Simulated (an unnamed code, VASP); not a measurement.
Mo3H in VASP and in the unnamed code

```xyz
4
Lattice="-2.0863 2.0863 3.1899 2.0863 -2.0863 3.1899 2.0863 2.0863 -3.1899" Properties=species:S:1:pos:R:3 pbc="T T T"
H     0.0000    0.0000    0.0000
Mo    0.0000    2.0863    1.5949
Mo    2.0863    0.0000    1.5949
Mo    0.0000    0.0000    3.1899
```

Change from the starting cell: species swapped into the Cu3Rh type (I4/mmm, No. 139).

Alike in both runs: functional PBE; k mesh 7 × 7 × 7; occupations gaussian, width 0.2 eV; no spin polarisation.

The unnamed code relaxed the structure, and its values are those at the end. VASP's run is a single point on that final structure, the one shown.

|  | VASP | unnamed code |
| --- | --- | --- |
| version | VASP 6.6.1 | unnamed code |
| potentials or method | VASP PAW PBE potentials, release 64 (H, Mo_sv) | scalar-relativistic, plane waves, PAW |
| plane-wave cutoff (eV) | 520 | 420 |
| valence electrons in the cell | 43 | 43 |

```csv
,VASP,unnamed code,unnamed code less VASP
gap on the k mesh at the Fermi level (eV),none,none,-
pressure (GPa),0.3,-0.1,-0.40
```

A gap of «none» marks a metal or a gap that the smearing closes.

Run times:

- unnamed code: 23 s of wall time on 1 thread of an Arm Neoverse V2, started by `dft run input.yaml --threads 1 --pin off --max-ram 2560MiB --backend cpu --events-out ev --progress --plain --runs-dir out`.

Each time is that of a single run on a host shared with other jobs, which can slow it. The unnamed code's time covers its whole relaxation, of 8 steps. The unnamed code was a development build.
